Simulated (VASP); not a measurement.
Input of a VASP 6.6.1 run:

The input INCAR:

```
SYSTEM = AlN
ALGO = Normal
EDIFF = 1E-6
ENCUT = 600
GGA = PS
GGA_COMPAT = .False.
ISIF = 2
ISMEAR = 0
LASPH = .True.
LCHARG = .False.
LREAL = .False.
LWAVE = .False.
NBANDS = 16
NELM = 120
PREC = Accurate
SIGMA = 0.02
```

File KPOINTS:

```
k-points
0
Gamma
  8 8 4
  0 0 0
```

The input POSCAR:

```
AlN
1.0
    3.1447209502      0.0000000000      0.0000000000
   -1.5723604751      2.6867988984      0.0000000000
    0.0000000000      0.0000000000      4.9728201814
Al N
2 2
Direct
    0.3329378287      0.6658756574     -0.0004876218
    0.6670621713      0.3341243426      0.4995123782
    0.3319914120      0.6639828240      0.3824876218
    0.6680085880      0.3360171760      0.8824876218
```

Potentials or basis: VASP PAW PBE potentials, release 64 (Al, N).

The run is started by

```console
$ cat potpaw_PBE.64/Al/POTCAR potpaw_PBE.64/N/POTCAR > POTCAR
$ mpirun -np 1 vasp_std > vasp.out
```

(1) What does it give for the pressure?

(2) What does it give for the band gap on the k mesh?

Answers

(1) -1.1 GPa.

(2) 4.05 eV.

Caveat: the cell differs from its parent crystal (strained cell); the PAW data sets were made with another functional, which shifts forces and pressure a little.

Cost: the PBEsol single point behind this (4 atoms in its input) took 88 s (wall time) on one MPI rank of Intel Xeon 8259CL. The host was shared with other jobs.
